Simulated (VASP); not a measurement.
# GaP (R-3m) in VASP: a series of runs

Runs on GaP. Level: PBE. Tasks: single point.

All numbers are computed with VASP 6.6.1; they aren't measurements. Logs are shortened: lines on timing, memory, paths and dates and some standing lists are left out, and cuts for length are marked.

### Step 1. The cell of the first run

Symmetry: R-3m, No. 166, trigonal system. The conventional cell has a = 3.692 Å, b = 3.692 Å, c = 19.098 Å, α = 90.00°, β = 90.00°, γ = 120.00°. Within 3.0 Å of Ga (site symmetry 3m) lie 3 P at 2.30 Å and 1 Ga at 2.46 Å. P (site symmetry 3m) has 1 P at 2.20 Å and 3 Ga at 2.30 Å within 2.9 Å.

### Step 2. Single point, PBE (18.78 Å³/atom)

Input file INCAR:

```
SYSTEM = GaP
  ALGO = Normal
  EDIFF = 1E-7
  ENCUT = 520
  GGA = PE
  ISIF = 2
  ISMEAR = 0
  LASPH = .True.
  LCHARG = .False.
  LREAL = .False.
  LWAVE = .False.
  NBANDS = 26
  NELM = 60
  PREC = Accurate
  SIGMA = 0.05
```

Input file KPOINTS:

```
k-points
0
Gamma
  9 9 9
  0 0 0
```

Input file POSCAR:

```
GaP
1.0
    1.8458265255      1.0656884413      6.3661326312
   -1.8458265255      1.0656884413      6.3661326312
    0.0000000000     -2.1313768827      6.3661326312
Ga P
2 2
Direct
    0.4355841032      0.4355841032      0.4355841032
    0.5644158968      0.5644158968      0.5644158968
    0.0575077006      0.0575077006      0.0575077006
    0.9424922994      0.9424922994      0.9424922994
```

Potentials or basis: VASP PAW PBE potentials, release 64 (Ga_d, P).

On the command line:

```sh
$ cat potpaw_PBE.64/Ga_d/POTCAR potpaw_PBE.64/P/POTCAR > POTCAR
$ mpirun -np 1 vasp_std > vasp.out
```

OUTCAR:

```text
SYSTEM = GaP
   EDIFF = 1E-7
   ENCUT = 520
   GGA = PE
   ISIF = 2
   ISMEAR = 0
   LASPH = .True.
   LREAL = .False.
   NELM = 60
   PREC = Accurate

 ion  position               nearest neighbor table
   1  0.436  0.436  0.436-   3 2.30   3 2.30   3 2.30   2 2.46
   2  0.564  0.564  0.564-   4 2.30   4 2.30   4 2.30   1 2.46
   3  0.058  0.058  0.058-   4 2.20   1 2.30   1 2.30   1 2.30
   4  0.942  0.942  0.942-   3 2.20   2 2.30   2 2.30   2 2.30

  LATTYP: Found a trigonal (rhomboedric) cell.
 ALAT       =     6.7134500888
 COS(alpha) =     0.8488109869

  Lattice vectors:

 A1 = (   1.8458265255,   1.0656884413,   6.3661326312)
 A2 = (  -1.8458265255,   1.0656884413,   6.3661326312)
 A3 = (   0.0000000000,  -2.1313768827,   6.3661326312)

Analysis of symmetry for initial positions (statically):
=====================================================================
 Subroutine PRICEL returns:
 Original cell was already a primitive cell.

 Routine SETGRP: Setting up the symmetry group for a
 trigonal (rhombohedral) supercell.

 Subroutine GETGRP returns: Found 12 space group operations
 (whereof 12 operations were pure point group operations)
 out of a pool of 12 trial point group operations.

The static configuration has the point symmetry D_3d.

Analysis of symmetry for dynamics (positions and initial velocities):
=====================================================================
 Subroutine PRICEL returns:
 Original cell was already a primitive cell.

 Routine SETGRP: Setting up the symmetry group for a
 trigonal (rhombohedral) supercell.

 Subroutine GETGRP returns: Found 12 space group operations
 (whereof 12 operations were pure point group operations)
 out of a pool of 12 trial point group operations.

The dynamic configuration has the point symmetry D_3d.

 Subroutine INISYM returns: Found 12 space group operations
 (whereof 12 operations are pure point group operations),
 and found     1 'primitive' translations

----------------------------------------------------------------------------------------

                                     Primitive cell

  volume of cell :      75.1360

  direct lattice vectors                    reciprocal lattice vectors
     1.845826525  1.065688441  6.366132631     0.270881360  0.156393426  0.052360413
    -1.845826525  1.065688441  6.366132631    -0.270881360  0.156393426  0.052360413
     0.000000000 -2.131376883  6.366132631     0.000000000 -0.312786853  0.052360413

  length of vectors
     6.713450089  6.713450089  6.713450089     0.317139130  0.317139130  0.317139130

  position of ions in fractional coordinates (direct lattice)
     0.435584103  0.435584103  0.435584103
     0.564415897  0.564415897  0.564415897
     0.057507701  0.057507701  0.057507701
     0.942492299  0.942492299  0.942492299

  ion indices of the primitive-cell ions
   primitive index   ion index
                 1           1
                 2           2
                 3           3
                 4           4

----------------------------------------------------------------------------------------

 KPOINTS: k-points

Automatic generation of k-mesh.
 Grid dimensions read from file:
 generate k-points for:    9    9    9

 Generating k-lattice:

  Cartesian coordinates                     Fractional coordinates (reciprocal lattice)
     0.030097929  0.017377047  0.005817824     0.111111111 -0.000000000  0.000000000
    -0.030097929  0.017377047  0.005817824    -0.000000000  0.111111111  0.000000000
     0.000000000 -0.034754095  0.005817824     0.000000000  0.000000000  0.111111111

  Length of vectors
     0.035237681  0.035237681  0.035237681

  Shift w.r.t. Gamma in fractional coordinates (k-lattice)
     0.000000000  0.000000000  0.000000000

 Subroutine IBZKPT returns following result:
 ===========================================

 Found     85 irreducible k-points:

 Following reciprocal coordinates:
            Coordinates               Weight
  0.000000  0.000000  0.000000      1.000000
  0.111111  0.000000  0.000000      6.000000
  0.222222 -0.000000  0.000000      6.000000
  0.333333  0.000000  0.000000      6.000000
  0.444444 -0.000000  0.000000      6.000000
  0.111111  0.111111  0.000000      6.000000
[... 16 lines left out ...]
 -0.333333  0.333333  0.000000      6.000000
  0.444444  0.444444  0.000000      6.000000
 [... further k-points ...]
   k-points           NKPTS =     85   k-points in BZ     NKDIM =     85   number of bands    NBANDS=     26
   number of dos      NEDOS =    301   number of ions     NIONS =      4
   total plane-waves  NPLWV = 125000
   dimension x,y,z NGX =    50 NGY =   50 NGZ =   50
   dimension x,y,z NGXF=   100 NGYF=  100 NGZF=  100
   ions per type =               2   2
   NGX,Y,Z   is equivalent  to a cutoff of  12.38, 12.38, 12.38 a.u.
   NGXF,Y,Z  is equivalent  to a cutoff of  24.76, 24.76, 24.76 a.u.
 SYSTEM =  GaP
   PREC   = accura    normal or accurate (medium, high low for compatibility)
   ISTART =      0    job   : 0-new  1-cont  2-samecut
   ICHARG =      2    charge: 1-file 2-atom 10-const
   ISPIN  =      1    spin polarized calculation?
   LNONCOLLINEAR =      F non collinear calculations
   LSORBIT =      F    spin-orbit coupling
   LASPH  =      T    aspherical Exc in radial PAW
   ENCUT  =  520.0 eV  38.22 Ry    6.18 a.u.  12.48 12.48 12.48*2*pi/ulx,y,z
   NELM   =     60;   NELMIN=  2; NELMDL= -5     # of ELM steps
   EDIFF  = 0.1E-06   stopping-criterion for ELM
   LREAL  =      F    real-space projection
   EDIFFG = 0.1E-05   stopping-criterion for IOM
   NSW    =      0    number of steps for IOM
   IBRION =     -1    ionic relax: 0-MD 1-quasi-New 2-CG
   NFREE  =      0    steps in history (QN), initial steepest desc. (CG)
   ISIF   =      2    stress and relaxation
   ISYM   =      2    0-nonsym 1-usesym 2-fastsym
   POTIM  = 0.5000    time-step for ionic-motion
   TEBEG  =    0.0;   TEEND  =   0.0 temperature during run
   PSTRESS=    0.0 pullay stress
   NELECT =      36.0000    total number of electrons
   NUPDOWN=      -1.0000    fix difference up-down
   EMIN   =  10.00;   EMAX   =-10.00  energy-range for DOS
   EFERMI =   0.00;   METHOD = LEGACY
   ISMEAR =     0;   SIGMA  =   0.05  broadening in eV -4-tet -1-fermi 0-gaus
   EFERMI_NEDOS =   21; number of points for ismear=-14 and -15
   IALGO  =     38    algorithm
   IMIX   =      4    mixing-type and parameters
     AMIX     =   0.40;   BMIX     =  1.00
     AMIX_MAG =   1.60;   BMIX_MAG =  1.00
  volume/ion in A,a.u.               =      18.78       126.76
  Fermi-wavevector in a.u.,A,eV,Ry     =   1.281031  2.420798 22.327711  1.641040
  Thomas-Fermi vector in A             =   2.413424
   LORBIT       =      0    0 simple, 1 ext, 2 COOP (PROOUT), +10 PAW based schemes
   GGA     = PE    functional components
   LHFCALC =     F    Hartree Fock is set to
   AEXX    =    0.0000 exact exchange contribution
   IVDW    =     0    specifies the selected vdW correction
   LEPSILON=     F    determine dielectric tensor
   LRPA    =     F    only Hartree local field effects (RPA)
 non-spin polarized calculation
 Gauss-broadening in eV      SIGMA  =   0.05
  energy-cutoff  :      520.00
  volume of cell :       75.14
 maximum number of plane-waves:      2038
 NGX is ok and might be reduce to    50

 number of electron      35.9999996 magnetization

 Free energy of the ion-electron system (eV)
  ---------------------------------------------------
  ext. energy  EPLUGINS =         0.00000000
  ---------------------------------------------------
  free energy    TOTEN  =       -17.43698984 eV

  energy without entropy =      -17.43698984  energy(sigma->0) =      -17.43698984

 E-fermi :   6.0806     XC(G=0): -10.1938

 val. band max:        5.8321454041   @ k =   0.0000   0.0000   0.0000
 cond. band min:       6.4903129631   @ k =  -0.4444  -0.4444   0.1111
 fundamental gap:      0.6581675591
 Fermi energy:         6.0805670094

 k-point     1 :       0.0000    0.0000    0.0000
  band No.  band energies     occupation
      1      -9.2006      2.00000
      2      -9.0605      2.00000
      3      -9.0605      2.00000
      4      -9.0493      2.00000
      5      -9.0493      2.00000
      6      -8.9678      2.00000
[... 18 lines left out ...]
     25      10.2984      0.00000
     26      14.4890      0.00000

 k-point     2 :       0.1111    0.0000    0.0000
  band No.  band energies     occupation
      1      -9.1991      2.00000
      2      -9.0870      2.00000
      3      -9.0634      2.00000
      4      -9.0572      2.00000
      5      -9.0413      2.00000
      6      -8.9711      2.00000
[... 18 lines left out ...]
     25      10.7980      0.00000
     26      13.9278      0.00000

 k-point     3 :       0.2222   -0.0000    0.0000
  band No.  band energies     occupation
      1      -9.2043      2.00000
      2      -9.1309      2.00000
      3      -9.0884      2.00000
      4      -9.0503      2.00000
      5      -9.0212      2.00000
      6      -8.9807      2.00000
[... 18 lines left out ...]
     25      12.0189      0.00000
     26      13.1410      0.00000

 k-point     4 :       0.3333    0.0000    0.0000
  band No.  band energies     occupation
      1      -9.2267      2.00000
      2      -9.1576      2.00000
      3      -9.1012      2.00000
      4      -9.0453      2.00000
      5      -8.9985      2.00000
      6      -8.9923      2.00000
[... 18 lines left out ...]
     25      13.0125      0.00000
     26      13.5546      0.00000
[... 496 lines left out ...]
      1      -9.2324      2.00000
      2      -9.1462      2.00000
      3      -9.1264      2.00000
      4      -9.0444      2.00000
      5      -9.0200      2.00000
      6      -8.9652      2.00000
[... 18 lines left out ...]
     25      14.0665      0.00000
     26      14.4526      0.00000

 k-point    23 :      -0.3333    0.3333    0.0000
  band No.  band energies     occupation
      1      -9.2367      2.00000
      2      -9.1419      2.00000
      3      -9.1277      2.00000
      4      -9.0345      2.00000
      5      -9.0339      2.00000
      6      -8.9516      2.00000
[... 18 lines left out ...]
     25      13.3309      0.00000
     26      14.2158      0.00000

 k-point    24 :       0.4444    0.4444    0.0000
  band No.  band energies     occupation
      1      -9.2356      2.00000
      2      -9.1526      2.00000
      3      -9.1226      2.00000
      4      -9.0501      2.00000
      5      -9.0008      2.00000
      6      -8.9817      2.00000
[... 18 lines left out ...]
     25      14.8803      0.00000
     26      15.8045      0.00000

 [... further k-points ...]
[... 5 lines left out ...]
  --------------------------------------------------------------------------------------
  -------------------------------------------------------------------------------------
  Total        6.0251218      6.0251218      2.1297186      0.0000000     -0.0000000     -0.0000000
  in kB      128.4778752    128.4778752     45.4134757      0.0000000     -0.0000000     -0.0000000
  external PRESSURE =     100.7897420 kB  Pullay stress =       0.0000000 kB

 VOLUME and BASIS-vectors are now :
 -----------------------------------------------------------------------------
  energy-cutoff  :      520.00
  volume of cell :       75.14
      direct lattice vectors                 reciprocal lattice vectors
     1.845826525  1.065688441  6.366132631     0.270881360  0.156393426  0.052360413
    -1.845826525  1.065688441  6.366132631    -0.270881360  0.156393426  0.052360413
     0.000000000 -2.131376883  6.366132631     0.000000000 -0.312786853  0.052360413

 POSITION                                       TOTAL-FORCE (eV/Angst)
 -----------------------------------------------------------------------------------
      0.00000     -0.00000      8.31896         0.000000     -0.000000      0.500549
      0.00000     -0.00000     10.77944         0.000000      0.000000     -0.500549
      0.00000     -0.00000      1.09830         0.000000      0.000000     -0.409950
      0.00000     -0.00000     18.00009         0.000000     -0.000000      0.409950
 -----------------------------------------------------------------------------------
    total drift:                                0.000000     -0.000000      0.000000

  FREE ENERGIE OF THE ION-ELECTRON SYSTEM (eV)
  ---------------------------------------------------
  free  energy   TOTEN  =       -17.4369898371 eV

  energy  without entropy=      -17.4369898371  energy(sigma->0) =      -17.43698984
```

Run time: 4.9 min. Hardware: 1 thread of AMD EPYC 9R45 (Zen 5), shared host; peak memory 0.39 GiB.

What came out:

* Free energy: -17.4370 eV
* Pressure: 10.1 GPa
* Largest force: 0.501 eV/Å
* Band gap on the k mesh: 0.66 eV (least direct gap 1.60 eV)

Forces on the atoms (eV/Å):
```
Ga   0.000  0.000  0.501
Ga   0.000  0.000 -0.501
P    0.000  0.000 -0.410
P    0.000  0.000  0.410
```

Stress tensor (GPa, compression positive):
```
12.85  0.00  0.00
 0.00 12.85  0.00
 0.00  0.00  4.54
```

Levels at points of the mesh, in eV from the valence-band top:
```
           k point  band 16  band 17  band 18  band 19  band 20  band 21
(0.00, 0.00, 0.00)    -0.43     0.00     0.00     1.60     1.69     3.17
```

Caveat: the stress differs along the axes, from 5 to 13 GPa; semilocal functionals underestimate gaps, and a narrow one can read as zero. A k mesh can miss the band edges.

### Step 3. Single point, PBE (18.78 Å³/atom)

Input file INCAR:

```
ALGO = Normal
EDIFF = 1E-6
ENCUT = 520
GGA = PE
ISIF = 2
ISMEAR = 0
LASPH = T
LCHARG = F
LREAL = F
LWAVE = F
NBANDS = 26
NELM = 80
PREC = Accurate
SIGMA = 0.05
```

Input file KPOINTS:

```
k-points
0
Gamma
  9 9 9
```

Input file POSCAR:

```
GaP
1.0
    1.8959555981      1.0946304749      6.0339418895
   -1.8959555981      1.0946304749      6.0339418895
    0.0000000000     -2.1892609499      6.0339418895
Ga P
2 2
Direct
    0.4355841032      0.4355841032      0.4355841032
    0.5644158968      0.5644158968      0.5644158968
    0.0575077006      0.0575077006      0.0575077006
    0.9424922994      0.9424922994      0.9424922994
```

Potentials or basis: VASP PAW PBE potentials, release 64 (Ga_d, P).

On the command line:

```sh
$ cat potpaw_PBE.64/Ga_d/POTCAR potpaw_PBE.64/P/POTCAR > POTCAR
$ mpirun -np 1 vasp_std > vasp.out
```

It took 3.9 min on 1 thread of AMD EPYC 9R45 (Zen 5), shared host; peak memory 0.36 GiB.

Results (log left out):

```yaml
Free_energy: -17.3923 eV
Pressure: 10.9 GPa
Largest_force: 1.138 eV/Å
Band_gap_on_the_k_mesh: 0.89 eV (least direct gap 1.01 eV)
```

Forces on the atoms (eV/Å):
```
Ga   0.000  0.000 -0.324
Ga   0.000  0.000  0.324
P    0.000  0.000  1.138
P    0.000  0.000 -1.138
```

Stress tensor (GPa, compression positive):
```
 6.76  0.00  0.00
 0.00  6.76  0.00
 0.00  0.00 19.32
```

Levels at points of the mesh, in eV from the valence-band top:
| k point | band 14 | band 15 | band 16 | band 17 | band 18 | band 19 | band 20 | band 21 | band 22 | band 23 |
| --- | --- | --- | --- | --- | --- | --- | --- | --- | --- | --- |
| (0.00, 0.00, 0.00) | -2.24 | -2.24 | -0.16 | 0.00 | 0.00 | 1.01 | 2.63 | 3.15 | 3.49 | 3.49 |

Caveat: the stress differs along the axes, from 7 to 19 GPa; forces of over 1 eV/Å act on the atoms, so gaps and moduli don't describe the material at rest. A k mesh can miss the band edges.

### Step 4. Single point, PBE (18.78 Å³/atom)

Input file INCAR:

```
ALGO = Normal
EDIFF = 1E-6
ENCUT = 520
GGA = PE
ISIF = 2
ISMEAR = 0
LASPH = True
LCHARG = False
LREAL = False
LWAVE = False
NBANDS = 26
NELM = 100
PREC = Accurate
SIGMA = 0.05
```

KPOINTS is that of step 3.

Input file POSCAR:

```
GaP
1.0
    1.7970174464      1.0375085064      6.7166522087
   -1.7970174464      1.0375085064      6.7166522087
    0.0000000000     -2.0750170128      6.7166522086
Ga P
2 2
Direct
    0.4355841032      0.4355841032      0.4355841032
    0.5644158968      0.5644158968      0.5644158968
    0.0575077006      0.0575077006      0.0575077006
    0.9424922994      0.9424922994      0.9424922994
```

On the command line:

```sh
$ cat potpaw_PBE.64/Ga_d/POTCAR potpaw_PBE.64/P/POTCAR > POTCAR
$ mpirun -np 1 vasp_std > vasp.out
```

Run time: 5.1 min. Hardware: 1 thread of AMD EPYC 9R45 (Zen 5), shared host; peak memory 0.44 GiB.

The run converged. Its results:

```yaml
Free_energy: -17.0079 eV
Pressure: 11.2 GPa
Largest_force: 1.284 eV/Å
Band_gap_on_the_k_mesh: 0.14 eV
```

Forces in eV/Å, atoms in the order of the input:
```
Ga   0.000  0.000  1.005
Ga   0.000  0.000 -1.005
P    0.000  0.000 -1.284
P    0.000  0.000  1.284
```

Stress tensor (GPa, compression positive):
```
19.56  0.00  0.00
 0.00 19.56  0.00
 0.00  0.00 -5.63
```

Levels at points of the mesh, in eV from the valence-band top:
```
           k point  band 14  band 15  band 16  band 17  band 18  band 19  band 20  band 21  band 22  band 23
(0.00, 0.00, 0.00)    -1.40    -1.40    -0.87     0.00     0.00     0.14     2.35     3.63     4.17     4.17
```

Caveat: the stress differs along the axes, from -6 to 20 GPa; semilocal functionals underestimate gaps, and a narrow one can read as zero; forces of over 1 eV/Å act on the atoms, so gaps and moduli don't describe the material at rest. A k mesh can miss the band edges.

(Continued in part 2 of 2.)
